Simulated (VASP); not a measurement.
Runs of VASP 6.6.1 on Mn. The structure is that of space group Fm-3m (No. 225), or close to it. The cells are those of the table. This isn't the form of Mn at room conditions, which is a 58-atom cubic cell.

```csv
spin,cell,gap on the mesh (eV),pressure (GPa),moment (μB)
"collinear, ferromagnetic start","a = 2.495 Å, angles 60.0°, 1 atom",none,-5.9,(b)
"collinear, ferromagnetic start","a = 2.584 Å, angles 60.0°, 1 atom",none,(a),0.18
off,"a = 2.476 Å, angles 60.0°, 1 atom",none,0.0,-
"collinear, ferromagnetic start","a = 2.476 Å, angles 60.0°, 1 atom",none,0.0,0.08
collinear,"a = 2.476 Å, angles 60.0°, 1 atom",none,-0.1,0.00
```

Alike in all rows: task single point; level PBE; potentials or basis VASP PAW PBE potentials, release 64 (Mn_pv); k mesh 20 × 20 × 20; cutoff (eV) 520; smearing gaussian 0.05 eV.

Estimate the missing entries.

(a) -26.7; (b) 0.09.

Caveats: the cell stands under tension (at least some runs).

A gap of «none» marks levels without a gap at the run's occupations.

Timing: 5 timed runs behind this (PBE single point) took 18 to 84 s of wall time each (median 46 s), on one MPI rank of Intel Xeon 6975P-C (Granite Rapids). Launch command: `mpirun -np 1 vasp_std > vasp.out`. The hosts were shared with other jobs.
